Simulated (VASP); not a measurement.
# Zn (P6_3/mmc) in VASP: notebook

Zn is run at these levels: LDA, PBEsol; tasks: single point.

Program: VASP 6.6.1. These are calculated values, not measurements. Logs are shortened: lines on timing, memory, paths and dates and some standing lists are left out, and cuts for length are marked.

## Step 1: The cell of the first run

Symmetry: P6_3/mmc, No. 194, hexagonal system. The conventional cell has a = 2.585 Å, b = 2.585 Å, c = 4.947 Å, α = 90.00°, β = 90.00°, γ = 120.00°. Within 3.4 Å of Zn (site symmetry -6m2) lie 12 Zn at 2.58 to 2.89 Å.

## Step 2: Single point, LDA

File INCAR:

```
PREC = Accurate
ENCUT = 500
EDIFF = 1E-6
ISMEAR = 1
SIGMA = 0.15
LREAL = False
LASPH = True
NELM = 120
ALGO = Normal
ISIF = 2
LWAVE = False
LCHARG = False
GGA = CA
NBANDS = 19
GGA_COMPAT = False
```

File KPOINTS:

```
Automatic mesh
0
Gamma
  21 21 10
```

File POSCAR:

```
Zn
1.0
    2.5848541116      0.0000000000      0.0000000000
   -1.2924270558      2.2385493257      0.0000000000
    0.0000000000      0.0000000000      4.9467000000
Zn
2
Direct
    0.3333333333      0.6666666667      0.2500000000
    0.6666666667      0.3333333333      0.7500000000
```

Potentials or basis: VASP PAW LDA potentials, release 64 (Zn).

Launch:

```sh
$ cat potpaw_LDA.64/Zn/POTCAR > POTCAR
$ mpirun -np 1 vasp_std > vasp.out
```

OUTCAR:

```text
PREC = Accurate
   ENCUT = 500
   EDIFF = 1E-6
   ISMEAR = 1
   LREAL = False
   LASPH = True
   NELM = 120
   ISIF = 2
   GGA = CA

 ion  position               nearest neighbor table
   1  0.333  0.667  0.250-   2 2.89   2 2.89   2 2.89   2 2.89   2 2.89   2 2.89
   2  0.667  0.333  0.750-   1 2.89   1 2.89   1 2.89   1 2.89   1 2.89   1 2.89

  LATTYP: Found a hexagonal cell.
 ALAT       =     2.5848541116
 C/A-ratio  =     1.9137250253

  Lattice vectors:

 A1 = (   2.5848541116,   0.0000000000,   0.0000000000)
 A2 = (  -1.2924270558,   2.2385493257,   0.0000000000)
 A3 = (   0.0000000000,   0.0000000000,   4.9467000000)

Analysis of symmetry for initial positions (statically):
=====================================================================
 Subroutine PRICEL returns:
 Original cell was already a primitive cell.

 Routine SETGRP: Setting up the symmetry group for a
 hexagonal supercell.

 Subroutine GETGRP returns: Found 24 space group operations
 (whereof 12 operations were pure point group operations)
 out of a pool of 24 trial point group operations.

The static configuration has the point symmetry D_3d.
 The point group associated with its full space group is D_6h.

Analysis of symmetry for dynamics (positions and initial velocities):
=====================================================================
 Subroutine PRICEL returns:
 Original cell was already a primitive cell.

 Routine SETGRP: Setting up the symmetry group for a
 hexagonal supercell.

 Subroutine GETGRP returns: Found 24 space group operations
 (whereof 12 operations were pure point group operations)
 out of a pool of 24 trial point group operations.

The dynamic configuration has the point symmetry D_3d.
 The point group associated with its full space group is D_6h.

 Subroutine INISYM returns: Found 24 space group operations
 (whereof 12 operations are pure point group operations),
 and found     1 'primitive' translations

----------------------------------------------------------------------------------------

                                     Primitive cell

  volume of cell :      28.6232

  direct lattice vectors                    reciprocal lattice vectors
     2.584854112  0.000000000  0.000000000     0.386869029  0.223358938  0.000000000
    -1.292427056  2.238549326  0.000000000     0.000000000  0.446717876  0.000000000
     0.000000000  0.000000000  4.946700000     0.000000000  0.000000000  0.202154972

  length of vectors
     2.584854112  2.584854112  4.946700000     0.446717876  0.446717876  0.202154972

  position of ions in fractional coordinates (direct lattice)
     0.333333333  0.666666667  0.250000000
     0.666666667  0.333333333  0.750000000

  ion indices of the primitive-cell ions
   primitive index   ion index
                 1           1
                 2           2

----------------------------------------------------------------------------------------

 KPOINTS: Automatic mesh

Automatic generation of k-mesh.
 Grid dimensions read from file:
 generate k-points for:   21   21   10

 Generating k-lattice:

  Cartesian coordinates                     Fractional coordinates (reciprocal lattice)
     0.018422335  0.010636140  0.000000000     0.047619048 -0.000000000  0.000000000
     0.000000000  0.021272280  0.000000000     0.000000000  0.047619048  0.000000000
     0.000000000  0.000000000  0.020215497     0.000000000  0.000000000  0.100000000

  Length of vectors
     0.021272280  0.021272280  0.020215497

  Shift w.r.t. Gamma in fractional coordinates (k-lattice)
     0.000000000  0.000000000  0.000000000

 Subroutine IBZKPT returns following result:
 ===========================================

 Found    288 irreducible k-points:

 Following reciprocal coordinates:
            Coordinates               Weight
  0.000000  0.000000  0.000000      1.000000
  0.047619  0.000000  0.000000      6.000000
  0.095238 -0.000000  0.000000      6.000000
  0.142857 -0.000000  0.000000      6.000000
  0.190476 -0.000000  0.000000      6.000000
  0.238095 -0.000000  0.000000      6.000000
[... 16 lines left out ...]
  0.142857  0.095238  0.000000     12.000000
  0.190476  0.095238  0.000000     12.000000
 [... further k-points ...]
   k-points           NKPTS =    288   k-points in BZ     NKDIM =    288   number of bands    NBANDS=     19
   number of dos      NEDOS =    301   number of ions     NIONS =      2
   total plane-waves  NPLWV =  14400
   dimension x,y,z NGX =    20 NGY =   20 NGZ =   36
   dimension x,y,z NGXF=    40 NGYF=   40 NGZF=   72
   ions per type =               2
   NGX,Y,Z   is equivalent  to a cutoff of  12.86, 12.86, 12.10 a.u.
   NGXF,Y,Z  is equivalent  to a cutoff of  25.73, 25.73, 24.20 a.u.
 SYSTEM =  unknown system
   PREC   = accura    normal or accurate (medium, high low for compatibility)
   ISTART =      0    job   : 0-new  1-cont  2-samecut
   ICHARG =      2    charge: 1-file 2-atom 10-const
   ISPIN  =      1    spin polarized calculation?
   LNONCOLLINEAR =      F non collinear calculations
   LSORBIT =      F    spin-orbit coupling
   LASPH  =      T    aspherical Exc in radial PAW
   ENCUT  =  500.0 eV  36.75 Ry    6.06 a.u.   4.71  4.71  9.02*2*pi/ulx,y,z
   NELM   =    120;   NELMIN=  2; NELMDL= -5     # of ELM steps
   EDIFF  = 0.1E-05   stopping-criterion for ELM
   LREAL  =      F    real-space projection
   EDIFFG = 0.1E-04   stopping-criterion for IOM
   NSW    =      0    number of steps for IOM
   IBRION =     -1    ionic relax: 0-MD 1-quasi-New 2-CG
   NFREE  =      0    steps in history (QN), initial steepest desc. (CG)
   ISIF   =      2    stress and relaxation
   ISYM   =      2    0-nonsym 1-usesym 2-fastsym
   POTIM  = 0.5000    time-step for ionic-motion
   TEBEG  =    0.0;   TEEND  =   0.0 temperature during run
   PSTRESS=    0.0 pullay stress
   NELECT =      24.0000    total number of electrons
   NUPDOWN=      -1.0000    fix difference up-down
   EMIN   =  10.00;   EMAX   =-10.00  energy-range for DOS
   EFERMI =   0.00;   METHOD = LEGACY
   ISMEAR =     1;   SIGMA  =   0.15  broadening in eV -4-tet -1-fermi 0-gaus
   EFERMI_NEDOS =   21; number of points for ismear=-14 and -15
   IALGO  =     38    algorithm
   IMIX   =      4    mixing-type and parameters
     AMIX     =   0.40;   BMIX     =  1.00
     AMIX_MAG =   1.60;   BMIX_MAG =  1.00
  volume/ion in A,a.u.               =      14.31        96.58
  Fermi-wavevector in a.u.,A,eV,Ry     =   1.543734  2.917234 32.424246  2.383115
  Thomas-Fermi vector in A             =   2.649355
   LORBIT       =      0    0 simple, 1 ext, 2 COOP (PROOUT), +10 PAW based schemes
   GGA     = CA    functional components
   LHFCALC =     F    Hartree Fock is set to
   AEXX    =    0.0000 exact exchange contribution
   IVDW    =     0    specifies the selected vdW correction
   LEPSILON=     F    determine dielectric tensor
   LRPA    =     F    only Hartree local field effects (RPA)
 non-spin polarized calculation
 Methfessel and Paxton  Order N= 1 SIGMA  =   0.15
  energy-cutoff  :      500.00
  volume of cell :       28.62
 maximum number of plane-waves:       742
 NGX is ok and might be reduce to    20

 number of electron      23.9999982 magnetization

 Free energy of the ion-electron system (eV)
  ---------------------------------------------------
  ext. energy  EPLUGINS =         0.00000000
  ---------------------------------------------------
  free energy    TOTEN  =        -3.74289861 eV

  energy without entropy =       -3.74261661  energy(sigma->0) =       -3.74280461

 E-fermi :   3.2821     XC(G=0): -12.2049

 val. band max:        3.2589349029   @ k =   0.0952   0.0952   0.2000
 cond. band min:       3.3096770916   @ k =   0.3333   0.1905   0.2000
 fundamental gap:      0.0507421887
 Fermi energy:         3.2820766688

 k-point     1 :       0.0000    0.0000    0.0000
  band No.  band energies     occupation
      1      -7.5800      2.00000
      2      -5.7147      2.00000
      3      -4.9130      2.00000
      4      -4.6170      2.00000
      5      -4.6170      2.00000
      6      -4.5686      2.00000
[... 11 lines left out ...]
     18      23.6111      0.00000
     19      23.7407      0.00000

 k-point     2 :       0.0476    0.0000    0.0000
  band No.  band energies     occupation
      1      -7.5079      2.00000
      2      -5.6793      2.00000
      3      -4.9035      2.00000
      4      -4.6262      2.00000
      5      -4.5985      2.00000
      6      -4.5778      2.00000
[... 11 lines left out ...]
     18      22.7307      0.00000
     19      24.4891      0.00000

 k-point     3 :       0.0952   -0.0000    0.0000
  band No.  band energies     occupation
      1      -7.2938      2.00000
      2      -5.5795      2.00000
      3      -4.8785      2.00000
      4      -4.6496      2.00000
      5      -4.6004      2.00000
      6      -4.5441      2.00000
[... 11 lines left out ...]
     18      22.0176      0.00000
     19      23.9248      0.00000

 k-point     4 :       0.1429   -0.0000    0.0000
  band No.  band energies     occupation
      1      -6.9450      2.00000
      2      -5.4374      2.00000
      3      -4.8497      2.00000
      4      -4.6797      2.00000
      5      -4.6110      2.00000
      6      -4.4578      2.00000
[... 407 lines left out ...]
     18      21.4612      0.00000
     19      22.4257      0.00000

 k-point    23 :       0.1429    0.0952    0.0000
  band No.  band energies     occupation
      1      -6.2849      2.00000
      2      -5.2148      2.00000
      3      -4.8499      2.00000
      4      -4.7146      2.00000
      5      -4.6370      2.00000
      6      -4.5864      2.00000
[... 11 lines left out ...]
     18      20.2192      0.00000
     19      20.5519      0.00000

 k-point    24 :       0.1905    0.0952    0.0000
  band No.  band energies     occupation
      1      -5.7789      2.00000
      2      -5.1378      2.00000
      3      -4.8156      2.00000
      4      -4.7383      2.00000
      5      -4.7348      2.00000
      6      -4.5400      2.00000
[... 11 lines left out ...]
     18      19.3993      0.00000
     19      19.4946      0.00000

 [... further k-points ...]

------------------------ aborting loop because EDIFF is reached ----------------------------------------

  FORCE on cell =-STRESS in cart. coord.  units (eV):
  Direction    XX          YY          ZZ          XY          YZ          ZX
  --------------------------------------------------------------------------------------
  -------------------------------------------------------------------------------------
  Total       -0.6515693     -0.6515693     -0.5303215      0.0000000     -0.0000000      0.0000000
  in kB      -36.4714393    -36.4714393    -29.6846219      0.0000000     -0.0000000      0.0000000
  external PRESSURE =     -34.2091669 kB  Pullay stress =       0.0000000 kB

 VOLUME and BASIS-vectors are now :
 -----------------------------------------------------------------------------
  energy-cutoff  :      500.00
  volume of cell :       28.62
      direct lattice vectors                 reciprocal lattice vectors
     2.584854112  0.000000000  0.000000000     0.386869029  0.223358938  0.000000000
    -1.292427056  2.238549326  0.000000000     0.000000000  0.446717876  0.000000000
     0.000000000  0.000000000  4.946700000     0.000000000  0.000000000  0.202154972

 POSITION                                       TOTAL-FORCE (eV/Angst)
 -----------------------------------------------------------------------------------
     -0.00000      1.49237      1.23667        -0.000000      0.000000      0.000000
      1.29243      0.74618      3.71002         0.000000      0.000000      0.000000
 -----------------------------------------------------------------------------------
    total drift:                                0.000000     -0.000000      0.000000

  FREE ENERGIE OF THE ION-ELECTRON SYSTEM (eV)
  ---------------------------------------------------
  free  energy   TOTEN  =        -3.7428986116 eV

  energy  without entropy=       -3.7426166115  energy(sigma->0) =       -3.74280461
```

Wall time 85 s (1 thread of Intel Xeon (Emerald Rapids), shared host); peak memory 0.22 GiB.

What came out:

| Quantity | Value |
| --- | --- |
| Free energy | -3.7429 eV |
| Pressure | -3.4 GPa |
| Band gap on the k mesh | zero (bands 12 and 13 overlap by 5.04 eV) |

Caveat: the cell stands under tension.

## Step 3: Single point, PBEsol

This run uses another cell than the first one, of 17.09 Å³/atom.

File INCAR:

```
ALGO = Normal ; EDIFF = 1E-6
ENCUT = 500 ; GGA = PS
GGA_COMPAT = F ; ISIF = 2
ISMEAR = 0 ; LASPH = T
LCHARG = F ; LREAL = F
LWAVE = F ; NBANDS = 19
NELM = 120 ; PREC = Accurate
SIGMA = 0.15
```

File KPOINTS:

```
k-points
0
Gamma
  21 21 10
```

File POSCAR:

```
Zn
1.0
    2.8246859364      0.0000000000      0.0000000000
   -1.4123429682      2.4462497786      0.0000000000
    0.0000000000      0.0000000000      4.9467000000
Zn
2
Direct
    0.3333333333      0.6666666667      0.2500000000
    0.6666666667      0.3333333333      0.7500000000
```

Potentials or basis: VASP PAW PBE potentials, release 64 (Zn).

Launch:

```sh
$ cat potpaw_PBE.64/Zn/POTCAR > POTCAR
$ mpirun -np 1 vasp_std > vasp.out
```

Wall time 1.7 min (1 thread of Intel Xeon (Emerald Rapids), shared host); peak memory 0.26 GiB.

The run converged. Its results:

```
Free energy            : -2.9249 eV
Pressure               : -10.4 GPa
Band gap on the k mesh : zero (bands 12 and 13 overlap by 3.69 eV)
```

Stress tensor (GPa, compression positive):
```
-11.24   0.00   0.00
  0.00 -11.24   0.00
  0.00   0.00  -8.73
```

Levels at points of the mesh, in eV from the Fermi level:
```
           k point  band 9  band 10  band 11  band 12  band 13  band 14  band 15  band 16
(0.00, 0.00, 0.00)   -7.13    -6.91    -6.91    -2.87    -2.49    14.38    14.80    14.80
(0.00, 0.00, 0.50)   -7.00    -7.00    -7.00    -7.00     5.25     5.25    16.06    16.06
```

Caveat: the cell stands under tension; the PAW data sets were made with another functional, which shifts forces and pressure a little.

The gap in the log of VASP goes by the Fermi energy; the results here count the filled bands.